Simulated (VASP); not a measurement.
# CuSi16C16 (a cell with a defect) in VASP: notebook, part 2 of 2

VASP 6.6.1. The steps go on from the part before.

## (4) Single point, PBE

The input, INCAR:

```
SYSTEM = CuSi16C16
  PREC = Accurate
  ENCUT = 520
  EDIFF = 1E-6
  ISMEAR = -1
  SIGMA = 0.01
  LREAL = Auto
  LASPH = .True.
  NELM = 120
  ALGO = Normal
  ISIF = 2
  LWAVE = .False.
  LCHARG = .False.
  GGA = PE
  NBANDS = 92
  NELECT = 138.0
  GGA_COMPAT = .False.
```

The input, KPOINTS:

```
regular mesh
0
Gamma
  1 1 1
  0 0 0
```

The input, POSCAR:

```
CuSi16C16
1.0
    6.1882622200      0.0000000600      0.0000000000
   -3.0941311600      5.3591922600      0.0000000000
    0.0000000000      0.0000000000     10.1293014700
Si C Cu
16 16 1
Direct
    0.3341965696      0.1677569909      0.9434740094
    0.1665132705      0.3352474974      0.4378782061
    0.0207757585      0.0110379068      0.6807865696
    0.0010423187      0.0011809380      0.1925216417
    0.3267040423      0.6640170828      0.9479818860
    0.1665133320      0.8326263783      0.4378933105
    0.0007490870      0.5010099580      0.6876944386
    0.0007674194      0.5010513907      0.1945208641
    0.8379136952      0.1752048566      0.9479623612
    0.6691271654      0.3352486909      0.4378691950
    0.4907823806      0.0109786855      0.6807719187
    0.5006384383      0.0011831972      0.1925229266
    0.8379319494      0.6640260287      0.9479773585
    0.6674001840      0.8343887598      0.4392740857
    0.4907762828      0.4810962787      0.6807474368
    0.5006443220      0.5008120727      0.1925221338
    0.3341877406      0.1677469883      0.7524283632
    0.1673343685      0.3344621958      0.2506801266
    0.0022678642      0.0018254229      0.4981652585
    0.0021203857      0.0017111044      0.0035058331
    0.3204735138      0.6608927570      0.7480570918
    0.1673377229      0.8342063376      0.2506944904
    0.0006788329      0.5010225769      0.5007889155
    0.0008695041      0.5010831449      0.0077421159
    0.8409955193      0.1813414111      0.7481620481
    0.6675646667      0.3344669230      0.2506747985
    0.4999424610      0.0018341772      0.4981466399
    0.5002397934      0.0016972700      0.0035025453
    0.8410068731      0.6609183625      0.7481149446
    0.6674318533      0.8343996221      0.2512482002
    0.4999418866      0.4994916655      0.4981363090
    0.5002546787      0.4998688509      0.0034959917
   -0.3325595351     -0.1656840583      0.7953871544
```

Potentials or basis: VASP PAW PBE potentials, release 64 (Si, C, Cu).

Run with:

```
$ cat potpaw_PBE.64/Si/POTCAR potpaw_PBE.64/C/POTCAR potpaw_PBE.64/Cu/POTCAR > POTCAR
$ mpirun -np 1 vasp_gam > vasp.out
```

OUTCAR:

```text
SYSTEM = CuSi16C16
   PREC = Accurate
   ENCUT = 520
   EDIFF = 1E-6
   ISMEAR = -1
   LREAL = Auto
   LASPH = .True.
   NELM = 120
   ISIF = 2
   GGA = PE
   NELECT = 138.0

 ion  position               nearest neighbor table
   1  0.334  0.168  0.943-  20 1.88  28 1.88  32 1.88  17 1.94  12 3.09  16 3.09   4 3.09   9 3.09
                             5 3.09  13 3.09  13 3.09   9 3.09   5 3.09  11 3.15   3 3.15  15 3.15
   2  0.167  0.335  0.438-  23 1.89  31 1.89  19 1.89  18 1.90  15 3.01   3 3.01   8 3.04   4 3.06
                            16 3.06   6 3.08  10 3.08   7 3.09  14 3.09  14 3.09  10 3.11   6 3.11
   3  0.021  0.011  0.681-  17 1.83  19 1.85  25 2.00  29 2.00  33 2.22  15 2.91  11 2.91   6 3.01
                             2 3.01  14 3.09   7 3.10   7 3.10   1 3.15
   4  0.001  0.001  0.193-  22 1.88  18 1.88  30 1.88  20 1.91   6 3.06   2 3.06  13 3.07   9 3.07
                            14 3.07   1 3.09  12 3.09  16 3.09   8 3.09   8 3.09  16 3.10  12 3.10
   5  0.327  0.664  0.948-  24 1.85  28 1.90  32 1.90  21 2.03  33 2.39  13 3.02   9 3.02   8 3.05
                            16 3.07  12 3.07   1 3.09   1 3.09
   6  0.167  0.833  0.438-  23 1.89  27 1.89  19 1.89  22 1.90   3 3.01  11 3.01   8 3.04   4 3.06
                            12 3.06   2 3.08  10 3.08   7 3.09  14 3.09  14 3.09  10 3.11   2 3.11
   7  0.001  0.501  0.688-  29 1.82  21 1.82  25 1.82  23 1.89   2 3.09   6 3.09  10 3.09  15 3.10
                             3 3.10  11 3.10  11 3.10  15 3.10   3 3.10
   8  0.001  0.501  0.195-  18 1.87  22 1.87  26 1.87  24 1.89   2 3.04   6 3.04  10 3.04  13 3.05
                             9 3.05   5 3.05   4 3.09  16 3.09  12 3.09  12 3.09  16 3.09   4 3.09
   9  0.838  0.175  0.948-  24 1.85  28 1.90  20 1.90  25 2.02  33 2.39   5 3.02  13 3.02   8 3.05
[... 19 lines left out ...]
  21  0.320  0.661  0.748-   7 1.82  33 1.92  11 2.00  15 2.00   5 2.03
  22  0.167  0.834  0.251-   8 1.87   4 1.88  12 1.88   6 1.90
  23  0.001  0.501  0.501-  10 1.89   6 1.89   2 1.89   7 1.89
  24  0.001  0.501  0.008-   5 1.85  13 1.85   9 1.85   8 1.89
  25  0.841  0.181  0.748-   7 1.82  33 1.92   3 2.00  11 2.00   9 2.02
  26  0.668  0.334  0.251-   8 1.87  16 1.88  12 1.88  10 1.90
  27  0.500  0.002  0.498-  11 1.85   6 1.89  10 1.89  14 1.89
  28  0.500  0.002  0.004-   1 1.88   5 1.90   9 1.90  12 1.91
  29  0.841  0.661  0.748-   7 1.82  33 1.92   3 2.00  15 2.00  13 2.02
  30  0.667  0.834  0.251-  12 1.88  16 1.88   4 1.88  14 1.90
  31  0.500  0.499  0.498-  15 1.85   2 1.89  10 1.89  14 1.89
  32  0.500  0.500  0.003-   1 1.88  13 1.90   5 1.90  16 1.91
  33  0.667  0.834  0.795-  29 1.92  21 1.92  25 1.92  15 2.22   3 2.22  11 2.22   5 2.39  13 2.39
[... 215 lines left out ...]

 Free energy of the ion-electron system (eV)
  ---------------------------------------------------
  ext. energy  EPLUGINS =         0.00000000
  ---------------------------------------------------
  free energy    TOTEN  =      -229.20043641 eV

  energy without entropy =     -229.20043641  energy(sigma->0) =     -229.20043641

 E-fermi :   9.0084     XC(G=0): -11.3931

 val. band max:        8.7080517205   @ k =   0.0000   0.0000   0.0000
 cond. band min:      10.0907822458   @ k =   0.0000   0.0000   0.0000
 fundamental gap:      1.3827305253
 Fermi energy:         9.0084072164

 k-point     1 :       0.0000    0.0000    0.0000
  band No.  band energies     occupation
      1      -7.0327      2.00000
      2      -5.8212      2.00000
      3      -5.7627      2.00000
      4      -3.6377      2.00000
      5      -3.5816      2.00000
      6      -3.5809      2.00000
[... 73 lines left out ...]
     80      13.0008      0.00000
     81      13.0018      0.00000
 [bands above 81 left out]

------------------------ aborting loop because EDIFF is reached ----------------------------------------

  FORCE on cell =-STRESS in cart. coord.  units (eV):
  Direction    XX          YY          ZZ          XY          YZ          ZX
  --------------------------------------------------------------------------------------
  -------------------------------------------------------------------------------------
  Total       20.9042794     20.8692375    -12.9775749     -0.0051372      0.0088079      0.0030005
  in kB       99.7007071     99.5335786    -61.8951444     -0.0245014      0.0420083      0.0143105
  external PRESSURE =      45.7797138 kB  Pullay stress =       0.0000000 kB

 VOLUME and BASIS-vectors are now :
 -----------------------------------------------------------------------------
  energy-cutoff  :      520.00
  volume of cell :      335.93
      direct lattice vectors                 reciprocal lattice vectors
     6.188262220  0.000000060  0.000000000     0.161596254  0.093297643  0.000000000
    -3.094131160  5.359192260  0.000000000    -0.000000002  0.186595283  0.000000000
     0.000000000  0.000000000 10.129301470     0.000000000  0.000000000  0.098723491

 POSITION                                       TOTAL-FORCE (eV/Angst)
 -----------------------------------------------------------------------------------
      1.54903      0.89904      9.55673         0.001207      0.003011     -0.004208
     -0.00687      1.79666      4.43540         0.001946     -0.000865     -0.000175
      0.09441      0.05915      6.89589        -0.003004     -0.003264      0.009723
      0.00280      0.00633      1.95011        -0.004423     -0.001476     -0.001205
     -0.03283      3.55860      9.60239         0.002606      0.000786     -0.001973
     -1.54583      4.46220      4.43555        -0.001088      0.004270      0.000352
[... 25 lines left out ...]
      1.54905      2.67889      0.03541        -0.003474      0.000553     -0.006293
      1.54881      4.47126      8.05672        -0.001283      0.001770      0.052345
 -----------------------------------------------------------------------------------
    total drift:                               -0.014181     -0.035900      0.033585

  FREE ENERGIE OF THE ION-ELECTRON SYSTEM (eV)
  ---------------------------------------------------
  free  energy   TOTEN  =      -229.2004364131 eV

  energy  without entropy=     -229.2004364131  energy(sigma->0) =     -229.20043641
```

stdout:

```text
POSCAR found type information on POSCAR SiC Cu
 POSCAR found :  3 types and      33 ions
 scaLAPACK will be used
 LDA part: xc-table for (Slater+PW92), standard interpolation
 POSCAR, INCAR and KPOINTS ok, starting setup
 FFT: planning ... GRIDC
 FFT: planning ... GRID_SOFT
 FFT: planning ... GRID
 WAVECAR not read
 entering main loop
 the old and the new charge density differ
 old charge density:   139.00000 new  138.00000
    0.439E+01
```

It took 2 min on 1 thread of Intel Xeon 8481C, shared host; peak memory 0.41 GiB.

What came out:

```
Free energy   : -229.2004 eV
Largest force : 0.052 eV/Å
```

Forces on the atoms (eV/Å):
```
Si   0.001  0.003 -0.004
Si   0.002 -0.001  0.000
Si  -0.003 -0.003  0.010
Si  -0.004 -0.001 -0.001
Si   0.003  0.001 -0.002
Si  -0.001  0.004  0.000
Si   0.001  0.000  0.009
Si  -0.001  0.001 -0.005
Si   0.002  0.004  0.000
Si  -0.003  0.000  0.000
Si   0.006  0.000  0.008
Si   0.003 -0.002 -0.001
Si   0.002  0.001 -0.002
Si  -0.001 -0.001  0.001
Si   0.003  0.005  0.011
Si   0.000  0.004 -0.002
C   -0.002 -0.001 -0.011
C    0.004 -0.005  0.000
C   -0.003 -0.002 -0.003
C   -0.003 -0.005 -0.018
C   -0.031 -0.013 -0.006
C    0.000  0.001  0.000
C    0.004 -0.002  0.002
C   -0.005  0.002  0.010
C   -0.003  0.035 -0.010
C   -0.001 -0.005  0.000
C    0.007 -0.006 -0.002
C    0.000 -0.003 -0.018
C    0.025 -0.013 -0.008
C    0.003 -0.005 -0.006
C    0.000  0.006  0.005
C   -0.003  0.001 -0.006
Cu  -0.001  0.002  0.052
```

Caveat: the k points lie up to 1.17 Å⁻¹ apart, too coarse for converged energies, forces and pressures; the cell carries a net charge on a neutralising background, which shifts energy and pressure; the cell is charged against a uniform background, so pressure and absolute levels hang on convention.
